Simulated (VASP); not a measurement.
A run of VASP 6.6.1 is set up as follows.

INCAR

```
PREC = Accurate
ENCUT = 500
EDIFF = 1E-7
ISMEAR = 1
SIGMA = 0.1
LREAL = F
LASPH = T
NELM = 120
ALGO = Normal
ISIF = 3
LWAVE = F
LCHARG = F
GGA = CA
IBRION = 2
NSW = 80
EDIFFG = -0.01
GGA_COMPAT = F
NELMIN = 4
```

KPOINTS

```
regular mesh
0
Gamma
  5 5 5
```

File POSCAR:

```
PdAu3
1.0
    4.4400000000      0.0000000000      0.0000000000
    0.0000000000      4.4400000000      0.0000000000
    0.0000000000      0.0000000000      4.4400000000
Pd Au
1 3
Direct
    0.0000000000      0.0000000000      0.0000000000
    0.5000000000      0.0000000000      0.0000000000
    0.0000000000      0.0000000000      0.5000000000
    0.0000000000      0.5000000000      0.0000000000
```

Potentials or basis: VASP PAW LDA potentials, release 64 (Pd, Au).

Launch:

```sh
$ cat potpaw_LDA.64/Pd/POTCAR potpaw_LDA.64/Au/POTCAR > POTCAR
$ mpirun -np 1 vasp_std > vasp.out
```

Question: Estimate the relaxed volume.

Answer: 30.07 Å³/atom.

Question: Predict the space group after relaxing (to 0.1 Å).

Answer: Pm-3m (No. 221).

Question: Estimate the relaxed cell.

Answer: a = 4.936 Å, b = 4.936 Å, c = 4.936 Å, α = 90.00°, β = 90.00°, γ = 90.00°.

The path:
```
step  energy change (eV)  largest force (eV/Å)  pressure (GPa)  volume (Å³)
   1              0.0000                0.0000           47.02        87.53
   2             -0.0950                0.0000           -8.07       196.68
   3             -3.4712                0.0000           -2.15       124.80
   4             -3.4963                0.0000           -0.99       122.27
   5             -3.5023                0.0000            0.04       120.27
```

Caveat: the volume moved by over 15 % at a fixed basis, so the end points are rough.

The LDA cell relaxation behind this (4 atoms in its input) took 60 s (wall time) on one MPI rank of Intel Xeon 8481C. The host was shared, so the time is rough.
